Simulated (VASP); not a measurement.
Input of a VASP 6.6.1 run:

Contents of INCAR:

```
SYSTEM = Ti3H2
PREC     = Accurate       ! precision mode
ENCUT    = 500            ! plane-wave cutoff, eV
EDIFF    = 1E-6           ! SCF threshold, eV
ISMEAR   = 0              ! smearing method
SIGMA    = 0.2            ! smearing width, eV
LREAL    = .FALSE.        ! projectors in reciprocal space
LASPH    = .TRUE.         ! aspherical terms in the spheres
NELM     = 120            ! most SCF steps
ALGO     = Normal         ! electronic algorithm
ISIF     = 2              ! what is computed and relaxed
LWAVE    = .FALSE.        ! write WAVECAR
LCHARG   = .FALSE.        ! write CHGCAR
GGA      = PE             ! functional
NBANDS   = 27             ! bands
GGA_COMPAT= .FALSE.
```

KPOINTS

```
Automatic mesh
0
G
  5 5 3
  0 0 0
```

File POSCAR:

```
Ti3H2
1.0
    2.7721669896      0.0000000000      0.0000000000
    0.0000000000      2.7721669896      0.0000000000
    0.0000000000      0.0000000000      7.2842550653
Ti H
3 2
Direct
    0.0000000000      0.0000000000      0.0000000000
    0.5000000000      0.0000000000      0.6606376908
    0.0000000000      0.5000000000      0.3393623092
    0.5000000000      0.0000000000      0.2346631353
    0.0000000000      0.5000000000      0.7653368647
```

Potentials or basis: VASP PAW PBE potentials, release 64 (Ti_sv, H).

Run with:

```console
$ cat potpaw_PBE.64/Ti_sv/POTCAR potpaw_PBE.64/H/POTCAR > POTCAR
$ mpirun -np 1 vasp_std > vasp.out
```

Q: Estimate the largest force.

A: 0.022 eV/Å.

Q: Predict the pressure.

A: -0.3 GPa.

Stress tensor (GPa, compression positive):
```
-0.51  0.00  0.00
 0.00 -0.51  0.00
 0.00  0.00  0.05
```

Caveat: the k points lie up to 0.45 Å⁻¹ apart, too coarse for converged energies and pressures of a metal.

Timing: the PBE single point behind this (5 atoms in its input) took 15 s of wall time on one MPI rank of AMD EPYC 9R45 (Zen 5). The host was shared with other jobs.
